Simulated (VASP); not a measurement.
Write the native input for VASP 6.6.1 that does the following.

```yaml
Task: single point
Functional: PBE
Potentials_or_basis: VASP PAW PBE potentials, release 64 (In_d, P)
Cutoff: 400 eV
k_mesh: 9 × 9 × 1
Occupations: gaussian, width 0.02 eV
Spin: no spin polarisation
Dipole_correction: yes
Further_INCAR_settings: ALGO = Normal; EDIFF = 1e-06; NBANDS = 16; NELMDL = -8
```

The structure of InP lies in POSCAR:

```
InP
1.0
    4.4340000000      0.0000000000      0.0000000000
   -2.2170000000      3.8399566404      0.0000000000
    0.0000000000      0.0000000000     28.0000000000
In P
1 1
Direct
    0.3333333333      0.6666666667      0.5127500000
    0.6666666667      0.3333333333      0.4872500000
```

These files were run (other wordings do the same):

INCAR

```
PREC = Accurate ; ENCUT = 400
EDIFF = 1E-6 ; ISMEAR = 0
SIGMA = 0.02 ; LREAL = False
LASPH = True ; NELM = 120
ALGO = Normal ; ISIF = 2
LWAVE = False ; LCHARG = False
LDIPOL = True ; IDIPOL = 3
DIPOL = 0.5 0.5 0.500 ; GGA = PE
NBANDS = 16 ; GGA_COMPAT = False
NELMDL = -8
```

KPOINTS

```
Automatic mesh
0
Gamma
  9 9 1
```

Potentials or basis: VASP PAW PBE potentials, release 64 (In_d, P).

Command:

```bash
$ cat potpaw_PBE.64/In_d/POTCAR potpaw_PBE.64/P/POTCAR > POTCAR
$ mpirun -np 1 vasp_std > vasp.out
```

It gave:

```
Largest force          : 0.691 eV/Å
Band gap on the k mesh : 0.81 eV (least direct gap 0.90 eV)
```

Caveat: spin-orbit coupling is left out, which moves the levels of the heavy elements.

Wall time 4.8 min on 1 thread of Intel Xeon 8259CL (shared host), peak memory 0.45 GiB.
